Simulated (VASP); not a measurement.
Write the native input for VASP 6.6.1 that does the following.

```
Task                   : single point
Functional             : PBE
Potentials or basis    : VASP PAW PBE potentials, release 64 (Sr_sv)
Cutoff                 : 500 eV
k mesh                 : 14 × 14 × 14
Occupations            : gaussian, width 0.1 eV
Spin                   : no spin polarisation
Dipole correction      : no
Further INCAR settings : ALGO = Normal; EDIFF = 1e-06; NBANDS = 11
```

The structure of Sr lies in POSCAR:

```
Sr
1.0
    0.0000000000      3.0423500000      3.0423500000
    3.0423500000      0.0000000000      3.0423500000
    3.0423500000      3.0423500000      0.0000000000
Sr
1
Direct
    0.0000000000      0.0000000000      0.0000000000
```

These files were run (other wordings do the same):

INCAR

```
SYSTEM = Sr
ALGO     = Normal         ! electronic algorithm
EDIFF    = 1E-6           ! SCF threshold, eV
ENCUT    = 500            ! plane-wave cutoff, eV
GGA      = PE             ! functional
GGA_COMPAT= .False.      
ISIF     = 2              ! what is computed and relaxed
ISMEAR   = 0              ! smearing method
LASPH    = .True.         ! aspherical terms in the spheres
LCHARG   = .False.        ! write CHGCAR
LREAL    = .False.        ! projectors in reciprocal space
LWAVE    = .False.        ! write WAVECAR
NBANDS   = 11             ! bands
NELM     = 120            ! most SCF steps
PREC     = Accurate       ! precision mode
SIGMA    = 0.1            ! smearing width, eV
```

KPOINTS

```
k-points
0
Gamma
  14 14 14
  0 0 0
```

Potentials or basis: VASP PAW PBE potentials, release 64 (Sr_sv).

Run with:

```console
$ cat potpaw_PBE.64/Sr_sv/POTCAR > POTCAR
$ mpirun -np 1 vasp_std > vasp.out
```

Results of the run:

The pressure is -0.3 GPa. The band gap on the k mesh is zero (bands 5 and 6 overlap by 0.06 eV).

Run time: 21 s on 1 thread of Intel Xeon 8481C (shared host), peak memory 0.21 GiB.
